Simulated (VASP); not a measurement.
# ZnO (P1) in VASP: further runs

ZnO is run at these levels: PBE; tasks: single point, molecular dynamics.

Everything below comes from runs of VASP 6.6.1. Logs are shortened: lines on timing, memory, paths and dates and some standing lists are left out, and cuts for length are marked.

## (1) The cell of the first run

The typed cell holds 8 atoms: a = 5.729 Å, b = 3.307 Å, c = 5.311 Å, α = 90.26°, β = 89.95°, γ = 90.02°.

## (2) Single point, PBE

INCAR reads:

```
  PREC = Accurate
  ENCUT = 520
  EDIFF = 1E-6
  ISMEAR = -1
  SIGMA = 0.05
  LREAL = F
  LASPH = T
  NELM = 100
  ALGO = Normal
  ISIF = 2
  LWAVE = F
  LCHARG = F
  GGA = PE
  NBANDS = 46
```

KPOINTS reads:

```
Automatic mesh
0
Gamma
  3 4 3
```

POSCAR reads:

```
ZnO
1.0
    4.9623180000      2.8638550000      0.0025920000
   -1.6540370000      2.8637360000     -0.0076320000
    0.0081820000     -0.0093810000      5.3110150000
Zn O
4 4
Direct
    0.1581723731      0.5546137072      0.0333632703
    0.6638757751      0.9436486067      0.9720119714
    0.3489704556      0.9850070032      0.5372347926
    0.8215504816      0.4546726052      0.5297689053
    0.1520687304      0.5582836574      0.3847992632
    0.6648532134     -0.0064652402      0.3446816395
    0.3533281088      0.0254006394      0.8866002132
    0.8423639442      0.4872656738      0.9222305726
```

Potentials or basis: VASP PAW PBE potentials, release 64 (Zn, O).

Launch:

```
> cat potpaw_PBE.64/Zn/POTCAR potpaw_PBE.64/O/POTCAR > POTCAR
> mpirun -np 1 vasp_std > vasp.out
```

OUTCAR:

```text
PREC = Accurate
   ENCUT = 520
   EDIFF = 1E-6
   ISMEAR = -1
   LREAL = F
   LASPH = T
   NELM = 100
   ISIF = 2
   GGA = PE

 ion  position               nearest neighbor table
   1  0.158  0.555  0.033-   5 1.87   8 1.92   7 2.07   7 2.22
   2  0.664  0.944  0.972-   8 1.84   7 1.86   6 1.99   8 2.09   3 2.94   4 2.98   4 3.04
   3  0.349  0.985  0.537-   7 1.86   5 1.98   6 2.08   5 2.35   2 2.94
   4  0.822  0.455  0.530-   6 2.02   5 2.07   8 2.09   6 2.23   2 2.98   2 3.04
   5  0.152  0.558  0.385-   1 1.87   3 1.98   4 2.07   3 2.35
   6  0.665  0.994  0.345-   2 1.99   4 2.02   3 2.08   4 2.23
   7  0.353  0.025  0.887-   2 1.86   3 1.86   1 2.07   1 2.22
   8  0.842  0.487  0.922-   2 1.84   1 1.92   2 2.09   4 2.09

  LATTYP: Found a triclinic cell.
 ALAT       =     5.3110295874
 B/A-ratio  =     0.6226844394
 C/A-ratio  =     1.0787779520
 COS(alpha) =     0.0003458300
 COS(beta)  =     0.0009038055
 COS(gamma) =     0.0046077959

  Lattice vectors:

 A1 = (   0.0081820000,  -0.0093810000,   5.3110150000)
 A2 = (   1.6540370000,  -2.8637360000,   0.0076320000)
 A3 = (   4.9623180000,   2.8638550000,   0.0025920000)

Analysis of symmetry for initial positions (statically):
=====================================================================
 Subroutine PRICEL returns:
 Original cell was already a primitive cell.

 Routine SETGRP: Setting up the symmetry group for a
 triclinic supercell.

 Subroutine GETGRP returns: Found  1 space group operations
 (whereof  1 operations were pure point group operations)
 out of a pool of  2 trial point group operations.

The static configuration has the point symmetry C_1 .

Analysis of symmetry for dynamics (positions and initial velocities):
=====================================================================
 Subroutine PRICEL returns:
 Original cell was already a primitive cell.

 Routine SETGRP: Setting up the symmetry group for a
 triclinic supercell.

 Subroutine GETGRP returns: Found  1 space group operations
 (whereof  1 operations were pure point group operations)
 out of a pool of  2 trial point group operations.

The dynamic configuration has the point symmetry C_1 .
[... 103 lines left out ...]
   ENCUT  =  520.0 eV  38.22 Ry    6.18 a.u.  10.65  6.15  9.87*2*pi/ulx,y,z
   NELM   =    100;   NELMIN=  2; NELMDL= -5     # of ELM steps
   EDIFF  = 0.1E-05   stopping-criterion for ELM
   LREAL  =      F    real-space projection
   EDIFFG = 0.1E-04   stopping-criterion for IOM
   NSW    =      0    number of steps for IOM
   IBRION =     -1    ionic relax: 0-MD 1-quasi-New 2-CG
   NFREE  =      0    steps in history (QN), initial steepest desc. (CG)
   ISIF   =      2    stress and relaxation
   ISYM   =      2    0-nonsym 1-usesym 2-fastsym
   POTIM  = 0.5000    time-step for ionic-motion
   TEBEG  =    0.0;   TEEND  =   0.0 temperature during run
   PSTRESS=    0.0 pullay stress
   NELECT =      72.0000    total number of electrons
   NUPDOWN=      -1.0000    fix difference up-down
   EMIN   =  10.00;   EMAX   =-10.00  energy-range for DOS
   EFERMI =   0.00;   METHOD = LEGACY
   ISMEAR =    -1;   SIGMA  =   0.05  broadening in eV -4-tet -1-fermi 0-gaus
   EFERMI_NEDOS =   21; number of points for ismear=-14 and -15
   IALGO  =     38    algorithm
   IMIX   =      4    mixing-type and parameters
     AMIX     =   0.40;   BMIX     =  1.00
     AMIX_MAG =   1.60;   BMIX_MAG =  1.00
  volume/ion in A,a.u.               =      12.58        84.89
  Fermi-wavevector in a.u.,A,eV,Ry     =   1.464227  2.766989 29.170371  2.143962
  Thomas-Fermi vector in A             =   2.580228
   LORBIT       =      0    0 simple, 1 ext, 2 COOP (PROOUT), +10 PAW based schemes
   GGA     = PE    functional components
   LHFCALC =     F    Hartree Fock is set to
   AEXX    =    0.0000 exact exchange contribution
   IVDW    =     0    specifies the selected vdW correction
   LEPSILON=     F    determine dielectric tensor
   LRPA    =     F    only Hartree local field effects (RPA)
 non-spin polarized calculation
  energy-cutoff  :      520.00
  volume of cell :      100.63
 maximum number of plane-waves:      2731
 NGX is ok and might be reduce to    42
   NGX = 21   NGY = 13   NGZ = 19

 number of electron      72.0000001 magnetization

 Free energy of the ion-electron system (eV)
  ---------------------------------------------------
  ext. energy  EPLUGINS =         0.00000000
  ---------------------------------------------------
  free energy    TOTEN  =       -34.45419693 eV

  energy without entropy =      -34.45407810  energy(sigma->0) =      -34.45413752

 E-fermi :   1.0839     XC(G=0): -10.6325

 val. band max:        0.7842235934   @ k =   0.0000   0.0000   0.0000
 cond. band min:       1.3747988021   @ k =   0.0000   0.0000   0.0000
 fundamental gap:      0.5905752086
 Fermi energy:         1.0839103040

 k-point     1 :       0.0000    0.0000    0.0000
  band No.  band energies     occupation
      1     -17.2636      2.00000
      2     -16.7361      2.00000
      3     -16.0910      2.00000
      4     -15.7509      2.00000
      5      -5.3843      2.00000
      6      -5.2029      2.00000
[... 920 lines left out ...]
     45      11.0418      0.00000
     46      11.4052      0.00000

------------------------ aborting loop because EDIFF is reached ----------------------------------------

  FORCE on cell =-STRESS in cart. coord.  units (eV):
  Direction    XX          YY          ZZ          XY          YZ          ZX
  --------------------------------------------------------------------------------------
  -------------------------------------------------------------------------------------
  Total        1.9213157     -1.5086228      2.4393868      0.7737327      1.3844225      0.7200984
  in kB       30.5898883    -24.0192708     38.8382652     12.3188491     22.0418374     11.4649192
  external PRESSURE =      15.1362942 kB  Pullay stress =       0.0000000 kB

 VOLUME and BASIS-vectors are now :
 -----------------------------------------------------------------------------
  energy-cutoff  :      520.00
  volume of cell :      100.63
      direct lattice vectors                 reciprocal lattice vectors
     4.962318000  2.863855000  0.002592000     0.151139172  0.087294772 -0.000078649
    -1.654037000  2.863736000 -0.007632000    -0.151146406  0.261896893  0.000695448
     0.008182000 -0.009381000  5.311015000    -0.000290962  0.000333746  0.188288964

 POSITION                                       TOTAL-FORCE (eV/Angst)
 -----------------------------------------------------------------------------------
     -0.13218      2.04094      0.17337         0.925842      0.307324     -0.667282
      1.74149      4.59449      5.15689        -0.245151      1.222128      1.291738
      0.10686      3.81516      2.84665        -0.353685      0.134386     -2.097530
      3.32908      3.64989      2.81227         0.134080      0.501747     -1.101890
     -0.16566      2.03067      2.03981         0.473884     -0.449107      1.612616
      1.65869      4.74603      1.82475        -0.092645     -0.180502      2.250584
      1.71857      1.07630      4.70947        -1.682487     -0.541257      0.716586
      3.38167      3.79916      4.89645         0.840161     -0.994719     -2.004823
 -----------------------------------------------------------------------------------
    total drift:                                0.000750     -0.001321      0.003072

  FREE ENERGIE OF THE ION-ELECTRON SYSTEM (eV)
  ---------------------------------------------------
  free  energy   TOTEN  =       -34.4541969321 eV

  energy  without entropy=      -34.4540781044  energy(sigma->0) =      -34.45413752
```

OSZICAR:

```text
N       E                     dE             d eps       ncg     rms          rms(c)
DAV:   1     0.758246534380E+03    0.75825E+03   -0.34781E+04  1748   0.225E+03
DAV:   2     0.809214509833E+02   -0.67733E+03   -0.64155E+03  1786   0.529E+02
DAV:   3    -0.353455247717E+02   -0.11627E+03   -0.11358E+03  1868   0.198E+02
DAV:   4    -0.413626349850E+02   -0.60171E+01   -0.59766E+01  2048   0.485E+01
DAV:   5    -0.414172622145E+02   -0.54627E-01   -0.54614E-01  1862   0.487E+00    0.209E+01
DAV:   6    -0.340533761304E+02    0.73639E+01   -0.20457E+01  2858   0.799E+01    0.122E+01
DAV:   7    -0.345583523673E+02   -0.50498E+00   -0.71217E+00  1790   0.229E+01    0.779E+00
DAV:   8    -0.346151153876E+02   -0.56763E-01   -0.20191E+00  2462   0.205E+01    0.282E+00
DAV:   9    -0.344493064586E+02    0.16581E+00   -0.46973E-01  2626   0.142E+01    0.751E-01
DAV:  10    -0.344528842295E+02   -0.35778E-02   -0.13471E-01  1858   0.256E+00    0.135E-01
DAV:  11    -0.344540488667E+02   -0.11646E-02   -0.85376E-03  2064   0.120E+00    0.108E-01
DAV:  12    -0.344541371883E+02   -0.88322E-04   -0.93948E-04  2232   0.104E+00    0.521E-02
DAV:  13    -0.344542032852E+02   -0.66097E-04   -0.39828E-04  1980   0.175E-01    0.416E-02
DAV:  14    -0.344541923213E+02    0.10964E-04   -0.53246E-05  2332   0.122E-01    0.190E-02
DAV:  15    -0.344541967560E+02   -0.44347E-05   -0.16575E-05  2122   0.557E-02    0.134E-02
DAV:  16    -0.344541969321E+02   -0.17609E-06   -0.94723E-06  2066   0.455E-02
   1 F= -.34454197E+02 E0= -.34454138E+02  d E =-.118828E-03
```

Wall time 69 s (1 thread of Intel Xeon 6975P-C (Granite Rapids), shared host); peak memory 0.24 GiB.

What came out:

```yaml
Free_energy: -34.4542 eV
Pressure: 1.5 GPa
Largest_force: 2.391 eV/Å
Band_gap_on_the_k_mesh: 0.59 eV, direct
```

Forces on the atoms (eV/Å):
```
Zn   0.926  0.307 -0.667
Zn  -0.245  1.222  1.292
Zn  -0.354  0.134 -2.098
Zn   0.134  0.502 -1.102
O    0.474 -0.449  1.613
O   -0.093 -0.181  2.251
O   -1.682 -0.541  0.717
O    0.840 -0.995 -2.005
```

Levels at points of the mesh, in eV from the valence-band top:
```csv
k point,band 34,band 35,band 36,band 37,band 38,band 39
"(0.00, 0.00, 0.00)",-0.22,-0.13,0.00,0.59,5.05,5.12
"(0.00, 0.50, 0.00)",-1.11,-0.97,-0.96,4.84,5.14,6.46
```

Caveat: the k points lie up to 0.47 Å⁻¹ apart; forces of over 1 eV/Å act on the atoms, so gaps and moduli don't describe the material at rest.

## (3) Single point, PBE

INCAR reads:

```
SYSTEM = ZnO
ALGO = Normal ; EDIFF = 1E-6
ENCUT = 520 ; GGA = PE
ISIF = 2 ; ISMEAR = -1
LASPH = .TRUE. ; LCHARG = .FALSE.
LREAL = .FALSE. ; LWAVE = .FALSE.
NBANDS = 46 ; NELM = 100
PREC = Accurate ; SIGMA = 0.05
```

KPOINTS reads:

```
k-points
0
G
  3 4 3
  0 0 0
```

POSCAR reads:

```
ZnO
1.0
    4.9623180000      2.8638550000      0.0025920000
   -1.6540370000      2.8637360000     -0.0076320000
    0.0081820000     -0.0093810000      5.3110150000
Zn O
4 4
Direct
    0.1609284106      0.5469844852      0.0309983043
    0.6592852864      0.9456787671      0.9769527205
    0.3495299262      0.9912130709      0.5330542197
    0.8257658012      0.4608385072      0.5253535783
    0.1518730604      0.5552470209      0.4008427749
    0.6614101482     -0.0160973456      0.3563811757
    0.3459989600      0.0335106022      0.9019688183
    0.8413161072      0.4641469976      0.9037209796
```

Potentials or basis: VASP PAW PBE potentials, release 64 (Zn, O).

Launch:

```
> cat potpaw_PBE.64/Zn/POTCAR potpaw_PBE.64/O/POTCAR > POTCAR
> mpirun -np 1 vasp_std > vasp.out
```

It took 67 s on 1 thread of Intel Xeon 6975P-C (Granite Rapids), shared host; peak memory 0.24 GiB.

The run converged. Its results:

```
Free energy            : -35.0477 eV
Pressure               : -0.9 GPa
Largest force          : 1.577 eV/Å
Band gap on the k mesh : 0.63 eV, direct
```

Forces on the atoms (eV/Å):
```
Zn   0.455 -0.010  0.037
Zn   0.759  0.758  1.155
Zn  -0.552  0.253 -0.908
Zn  -0.043  0.227 -0.973
O    0.656 -0.456  0.262
O    0.106 -0.011  1.514
O   -1.402 -0.636 -0.291
O    0.021 -0.125 -0.796
```

Stress tensor (GPa, compression positive):
```
 0.13  2.61  0.57
 2.61 -2.35  0.92
 0.57  0.92 -0.47
```

Levels at points of the mesh, in eV from the valence-band top:
| k point | band 32 | band 33 | band 34 | band 35 | band 36 | band 37 | band 38 | band 39 | band 40 | band 41 |
| --- | --- | --- | --- | --- | --- | --- | --- | --- | --- | --- |
| (0.00, 0.00, 0.00) | -0.74 | -0.68 | -0.15 | -0.08 | 0.00 | 0.63 | 4.98 | 5.37 | 6.47 | 7.46 |
| (0.00, 0.50, 0.00) | -2.23 | -1.33 | -1.18 | -1.05 | -0.99 | 5.20 | 5.34 | 6.70 | 7.30 | 7.66 |

Caveat: the k points lie up to 0.47 Å⁻¹ apart; forces of over 1 eV/Å act on the atoms, so gaps and moduli don't describe the material at rest. Expect the measured gap to be larger: semilocal functionals such as PBE lack the derivative discontinuity.

## (4) Single point, PBE

INCAR reads:

```
SYSTEM = ZnO
PREC = Accurate ; ENCUT = 520
EDIFF = 1E-7 ; ISMEAR = -1
SIGMA = 0.05 ; LREAL = .FALSE.
LASPH = .TRUE. ; NELM = 100
ALGO = Normal ; ISIF = 2
LWAVE = .FALSE. ; LCHARG = .TRUE.
GGA = PE ; LELF = .TRUE.
LVHAR = .TRUE. ; NBANDS = 46
```

KPOINTS reads:

```
Automatic mesh
0
G
  3 4 3
  0 0 0
```

POSCAR reads:

```
ZnO
1.0
    4.9623180000      2.8638550000      0.0025920000
   -1.6540370000      2.8637360000     -0.0076320000
    0.0081820000     -0.0093810000      5.3110150000
Zn O
4 4
Direct
    0.1636761357      0.5400665644      0.0289715882
    0.6562692488      0.9480095939      0.9824295656
    0.3496515782      0.9972950700      0.5284313938
    0.8294842142      0.4664988006      0.5205120482
    0.1530900956      0.5478406115      0.4160235492
    0.6587201103     -0.0246773218      0.3731528267
    0.3338911344      0.0412526219      0.9141257169
    0.8403007023      0.4431519521      0.8841878768
```

Launch:

```
> cat potpaw_PBE.64/Zn/POTCAR potpaw_PBE.64/O/POTCAR > POTCAR
> mpirun -np 1 vasp_std > vasp.out
```

Run time: 60 s. Hardware: 1 thread of Intel Xeon 6975P-C (Granite Rapids), shared host; peak memory 0.23 GiB.

It converged, with:

| Quantity | Value |
| --- | --- |
| Free energy | -35.2420 eV |
| Pressure | -1.4 GPa |
| Largest force | 1.313 eV/Å |
| Band gap on the k mesh | 0.63 eV, direct |

Forces in eV/Å, atoms in the order of the input:
```
Zn  -0.085 -0.168  0.345
Zn   0.828  0.384  0.944
Zn  -0.894  0.170 -0.218
Zn  -0.240 -0.031 -1.008
O    0.903 -0.299 -0.582
O    0.337  0.180  0.450
O   -0.375 -0.546 -0.615
O   -0.473  0.310  0.684
```

Stress tensor (GPa, compression positive):
```
-1.04  2.97 -0.26
 2.97 -1.70 -0.35
-0.26 -0.35 -1.53
```

Levels at points of the mesh, in eV from the valence-band top:
| k point | band 34 | band 35 | band 36 | band 37 | band 38 | band 39 |
| --- | --- | --- | --- | --- | --- | --- |
| (0.00, 0.00, 0.00) | -0.10 | -0.04 | 0.00 | 0.63 | 4.89 | 5.55 |
| (0.00, 0.50, 0.00) | -1.31 | -1.09 | -0.94 | 5.34 | 5.51 | 6.86 |

Caveat: the k points lie up to 0.47 Å⁻¹ apart; forces of over 1 eV/Å act on the atoms, so gaps and moduli don't describe the material at rest.

## (5) Molecular dynamics, PBE

INCAR reads:

```
PREC = Accurate
ENCUT = 520
EDIFF = 1E-5
ISMEAR = -1
SIGMA = 0.05
LREAL = F
LASPH = T
NELM = 100
ALGO = Normal
ISIF = 2
LWAVE = F
LCHARG = T
GGA = PE
NBANDS = 46
IBRION = 0
NSW = 20
POTIM = 1.0
TEBEG = 300.0
TEEND = 300.0
ISYM = 0
NELMIN = 4
RANDOM_SEED = 494587 0 0
MDALGO = 1
ANDERSEN_PROB = 0.0
```

KPOINTS reads:

```
regular mesh
0
Gamma
  3 4 3
```

POSCAR reads:

```
ZnO
1.0
    4.9623180000      2.8638550000      0.0025920000
   -1.6540370000      2.8637360000     -0.0076320000
    0.0081820000     -0.0093810000      5.3110150000
Zn O
4 4
Direct
    0.1565320000      0.5618340000      0.0349080000
    0.6688890000      0.9440720000      0.9688200000
    0.3480940000      0.9793750000      0.5386710000
    0.8177970000      0.4492750000      0.5326930000
    0.1532760000      0.5560040000      0.3771050000
    0.6674570000      0.0023010000      0.3449840000
    0.3525210000      0.0201600000      0.8750650000
    0.8444970000      0.4998560000      0.9300710000
```

Launch:

```
> cat potpaw_PBE.64/Zn/POTCAR potpaw_PBE.64/O/POTCAR > POTCAR
> mpirun -np 1 vasp_std > vasp.out
```

It took 5.8 min on 1 thread of Intel Xeon 6975P-C (Granite Rapids), shared host; peak memory 0.33 GiB.

Step by step:
```csv
step,potential energy change (eV),largest force (eV/Å),pressure (GPa),volume (Å³),temperature (K)
1,0.0000,3.2401,3.38,100.63,331
2,-0.0689,3.1596,3.24,100.63,407
3,-0.1502,3.0600,2.88,100.63,497
4,-0.2411,2.9108,2.49,100.63,597
5,-0.3382,2.7487,2.13,100.63,704
6,-0.4384,2.5629,1.64,100.63,815
7,-0.5389,2.3602,1.23,100.63,926
8,-0.6369,2.1421,0.80,100.63,1034
9,-0.7301,1.9118,0.43,100.63,1137
10,-0.8166,1.6733,0.04,100.63,1232
11,-0.8946,1.5412,-0.26,100.63,1319
12,-0.9629,1.4663,-0.55,100.63,1394
13,-1.0205,1.3993,-0.75,100.63,1458
14,-1.0666,1.3523,-0.94,100.63,1508
15,-1.1008,1.3656,-1.04,100.63,1546
16,-1.1232,1.3814,-1.12,100.63,1571
17,-1.1337,1.4002,-1.14,100.63,1583
18,-1.1329,1.4213,-1.13,100.63,1582
19,-1.1215,1.4448,-1.05,100.63,1569
20,-1.1004,1.4687,-0.96,100.63,1546
```

Caveat: the k points lie up to 0.47 Å⁻¹ apart.
